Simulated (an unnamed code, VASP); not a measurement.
## Two plane-wave programs on SiW3

```
Si W
1.0
    -2.53867    2.53867    2.53867
     2.53867   -2.53867    2.53867
     2.53867    2.53867   -2.53867
Si W
1 3
Direct
  0.00000 0.00000 0.00000
  0.50000 0.50000 0.00000
  0.50000 0.00000 0.50000
  0.00000 0.50000 0.50000
```

Change from the starting cell: strain -0.025 along x and y, -0.025 along z, atoms carried along.

Alike in both runs: task single point; functional PBE; k mesh 14 × 14 × 14; occupations gaussian, width 0.15 eV; no spin polarisation.

```csv
,VASP,unnamed code
version,VASP 6.6.1,unnamed code
potentials or method,"VASP PAW PBE potentials, release 64 (Si, W_sv)","scalar-relativistic, plane waves, PAW"
plane-wave cutoff (eV),520,420
valence electrons in the cell,46,46
```

VASP gave:

| Item | Value |
| --- | --- |
| gap on the k mesh at the Fermi level (eV) | none |
| pressure (GPa) | 17.6 |

Problem. Estimate the unnamed code's values.

Solution. gap on the k mesh at the Fermi level (eV): none; pressure (GPa): 16.9.

A gap of «none» marks a metal or a gap that the smearing closes.

Spin-orbit coupling is off throughout.

Cost of the runs:

- unnamed code: 3.2 s of wall time on 2 threads of an Arm Neoverse V2, started by `dft run input.yaml --threads 2 --pin off --max-ram 5120MiB --backend cpu --events-out ev --progress --plain --runs-dir out`.

Each run was timed once on a shared host, so it is rough. A run may also have computed things that aren't shown. The unnamed code was a development build. These times show the scale of the cost.
